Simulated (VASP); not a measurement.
NiCl:

```xyz
2
Lattice="3.3105 0.0000 0.0000 0.0000 3.3105 0.0000 0.0000 0.0000 3.3105" Properties=species:S:1:pos:R:3 pbc="T T T"
Ni    1.6553    1.6553    1.6553
Cl    0.0000    0.0000    0.0000
```

```yaml
Program: VASP 6.6.1
Task: relaxation of cell and atoms
Functional: r2SCAN
Potentials_or_basis: VASP PAW PBE potentials, release 64 (Ni, Cl)
Cutoff: 660 eV
k_mesh: 8 × 8 × 8
Occupations: fermi-dirac, width 0.1 eV
Spin: no spin polarisation
```

At the start: pressure -10.4 GPa; volume 18.14 Å³/atom.

How do energy, volume and symmetry change on relaxing?

Over 4 steps the energy falls by 156.3 meV/atom and the volume is 14.32 Å³/atom (-21.1 %); space group Pm-3m (No. 221, to 0.1 Å) before and after.

The path:
| step | energy change (eV) | largest force (eV/Å) | pressure (GPa) | volume (Å³) |
| --- | --- | --- | --- | --- |
| 1 | 0.0000 | 0.0000 | -10.37 | 36.28 |
| 2 | -0.2880 | 0.0000 | -4.13 | 30.46 |
| 3 | -0.3124 | 0.0000 | -0.44 | 28.82 |
| 4 | -0.3126 | 0.0000 | 0.06 | 28.63 |

Final structure:
```
Ni Cl
1.0
     3.05933    0.00000    0.00000
     0.00000    3.05933    0.00000
     0.00000    0.00000    3.05933
Ni Cl
1 1
Direct
  0.50000 0.50000 0.50000
  0.00000 0.00000 0.00000
```

Caveat: the volume moved by over 15 % at a fixed basis, so the end points are rough; the PAW data sets were made with another functional, which shifts forces and pressure a little; an odd number of electrons without spin polarisation forces a metal; a magnetic or distorted state may lie lower; the run has no spin polarisation.

The r2SCAN cell relaxation behind this (2 atoms in its input) took 12 min (wall time) on one MPI rank of Intel Xeon 8259CL. Command: `mpirun -np 1 vasp_std > vasp.out`. The host was shared with other jobs.
